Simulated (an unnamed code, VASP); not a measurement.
**NaI in VASP and in the unnamed code**

The input INCAR:

```
SYSTEM = NaI
ALGO = Normal ; EDIFF = 1E-8
ENCUT = 520 ; GGA = PE
ISIF = 2 ; ISMEAR = -1
LASPH = .TRUE. ; LCHARG = .FALSE.
LEFG = .TRUE. ; LREAL = .FALSE.
LWAVE = .FALSE. ; NBANDS = 14
NELM = 80 ; PREC = Accurate
SIGMA = 0.05
```

File KPOINTS:

```
k-points
0
G
  10 10 10
  0 0 0
```

The input POSCAR:

```
NaI
1.0
    0.0000000000      3.6285074156      3.6285074156
    3.6285074156      0.0000000000      3.6285074156
    3.6285074156      3.6285074156      0.0000000000
Na I
1 1
Direct
    0.0000000000      0.0000000000      0.0000000000
    0.2500000000      0.2500000000      0.2500000000
```

Input for the unnamed code:

```yaml
crystal:
  lattice:
    - [0.0, 3.6285074156, 3.6285074156]
    - [3.6285074156, 0.0, 3.6285074156]
    - [3.6285074156, 3.6285074156, 0.0]
  atoms:
    - { symbol: Na, position: [0.0, 0.0, 0.0] }
    - { symbol: I, position: [0.25, 0.25, 0.25] }
kpoints:
  mp_grid: { grid: [10, 10, 10] }
scf:
  occupations: { method: fermi_dirac, width: 0.05 }
hamiltonian:
  xc: pbe
  pseudopotentials: { kind: paw }
output:
  forces: true
  stress: true
  eigenvalues: true
  efg: { contact_densities: true }
```

Change from the starting cell: volume scaled by 1.04, PAW files.

Alike in both runs: task electric field gradients; functional PBE; k mesh 10 × 10 × 10; occupations fermi-dirac, width 0.05 eV; no spin polarisation.

|  | VASP | unnamed code |
| --- | --- | --- |
| version | VASP 6.6.1 | unnamed code |
| potentials or method | VASP PAW PBE potentials, release 64 (Na_pv, I) | PAW with the unnamed code's default frozen-core files, scalar-relativistic |
| plane-wave cutoff (eV) | 520 | 420 |
| valence electrons in the cell | 14 | 26 |

|  | VASP | unnamed code | unnamed code less VASP |
| --- | --- | --- | --- |
| gap on the k mesh at the Fermi level (eV) | 3.70 | 3.71 | +0.003 |
| pressure (GPa) | -0.4 | -0.4 | -0.01 |

VASP's potentials hold 14 valence electrons a cell and the unnamed code's 26, so a difference there can come from the potentials and not from the codes.

Neither program's run includes spin-orbit coupling.
